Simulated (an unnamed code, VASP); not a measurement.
# One calculation of HfO2, two programs

POSCAR

```
HfO2
1.0
    0.6472086511      2.0761908625      2.5827649848
    2.9685173733      0.0797357762      3.1502378597
    2.7820370285      2.4571833926      0.2662161210
Hf O
1 2
Direct
    0.0007517460      0.0021533539     -0.0130872145
    0.2360484983      0.2476181199      0.2607373948
    0.7631997557      0.7502285262      0.7523498196
```

File INCAR.step1:

```
PREC = Accurate ; ENCUT = 660
ISMEAR = 0 ; SIGMA = 0.05
LREAL = F ; LASPH = T
NELM = 120 ; NBANDS = 18
GGA = PE ; ALGO = Normal
EDIFF = 1E-5 ; LWAVE = T
LCHARG = F ; GGA_COMPAT = F
```

INCAR.step2

```
PREC = Accurate ; ENCUT = 660
EDIFF = 1E-6 ; ISMEAR = 0
SIGMA = 0.05 ; LREAL = F
LASPH = T ; NELM = 120
ALGO = Normal ; ISIF = 2
LWAVE = F ; LCHARG = F
METAGGA = R2SCAN ; LMIXTAU = T
NBANDS = 18 ; ISTART = 1
GGA_COMPAT = F
```

File KPOINTS:

```
Automatic mesh
0
Gamma
  8 8 8
```

Input for the unnamed code:

```yaml
crystal:
  lattice:
    - [0.6472086511, 2.0761908625, 2.5827649848]
    - [2.9685173733, 0.0797357762, 3.1502378597]
    - [2.7820370285, 2.4571833926, 0.266216121]
  atoms:
    - { symbol: Hf, position: [0.000751746, 0.0021533539, -0.0130872145] }
    - { symbol: O, position: [0.2360484983, 0.2476181199, 0.2607373948] }
    - { symbol: O, position: [0.7631997557, 0.7502285262, 0.7523498196] }
basis:
  ecutwfc: 500
kpoints:
  mp_grid: { grid: [8, 8, 8] }
hamiltonian:
  xc: r2scan
scf:
  occupations: { method: gaussian, width: 0.05 }
output:
  forces: true
  stress: true
  eigenvalues: true
```

Change from the starting cell: all atoms moved at random, sigma 0.05 Å a component, cell strained at random, sigma 0.1.

Alike in both runs: task single point; functional r2SCAN; k mesh 8 × 8 × 8; occupations gaussian, width 0.05 eV; no spin polarisation.

```csv
,VASP,unnamed code
version,VASP 6.6.1,unnamed code
potentials or method,"VASP PAW PBE potentials, release 64 (Hf_pv, O)","scalar-relativistic, plane waves, PAW"
plane-wave cutoff (eV),660,500
valence electrons in the cell,22,38
```

```tsv
	VASP	unnamed code	unnamed code less VASP
gap on the k mesh at the Fermi level (eV)	3.11	3.02	-0.089
least direct gap on the mesh (eV)	3.45	3.35	-0.098
pressure (GPa)	80.5	83.7	+3.14
traceless stress, the component that is largest in VASP (GPa)	-83.75	-84.34	-0.585
rms of the force components (eV/Å)	5.070	5.094	+0.0248
```

VASP's potentials were made for PBE, not for r2SCAN. Atom by atom the forces differ by 0.042 eV/Å (rms over components). Both programs put the cell under a high pressure, so it lies far from rest at this level. VASP's potentials hold 22 valence electrons a cell and the unnamed code's 38, so a difference there can come from the potentials and not from the codes.

Spin-orbit coupling is off throughout. Noted on VASP's run: the cell as given lies far from equilibrium.

Run times:

|  | unnamed code | VASP |
| --- | --- | --- |
| wall time | 49 s | not given |
| run on | 1 thread | 1 core |
| processor | AMD EPYC (Zen 3) | virtual AMD Turin |
| launch command | `dft run input.yaml --threads 1 --pin off --max-ram 2560MiB --backend cpu --events-out ev --progress --plain --runs-dir out` | `mpirun -np 1 vasp_std > vasp.out` |

Each time is that of a single run on a shared host, so it is rough. A run may also have computed things that aren't shown. The unnamed code was a development build. These times show the scale of the cost.
